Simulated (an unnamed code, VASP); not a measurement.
**Rb: VASP beside the unnamed code**

```
CELL_PARAMETERS angstrom
3.58413 0.00000 0.00000
0.00000 3.58413 0.00000
0.00000 0.00000 3.58413
ATOMIC_POSITIONS crystal
Rb 0.00000 0.00000 0.00000
```

Change from the starting cell: volume scaled by 0.55, LAPW.

Alike in both runs: task single point; functional LDA; k mesh 10 × 10 × 10; occupations fermi-dirac, width 0.05 eV; no spin polarisation.

|  | VASP | unnamed code |
| --- | --- | --- |
| version | VASP 6.6.1 | unnamed code |
| potentials or method | VASP PAW LDA potentials, release 64 (Rb_sv), cutoff 520 eV | all-electron LAPW, scalar-relativistic |

```tsv
	VASP	unnamed code	unnamed code less VASP
pressure (GPa)	4.3	4.3	+0.01
```

LDA's correlation is that of Perdew and Zunger in VASP and of Perdew and Wang (1992) in the unnamed code. The unnamed code ran all-electron here, and VASP with PAW potentials.

Run times:

- unnamed code: 3.8 s of wall time on 1 thread of an Arm Neoverse V1, started by `dft run input.yaml --threads 1 --pin off --max-ram 2048MiB --backend cpu --events-out ev --progress --plain --runs-dir out`.

Each run was timed once on a shared host, so it is rough. A time includes anything else that the run computed. The unnamed code was a development build. These times show the scale of the cost.
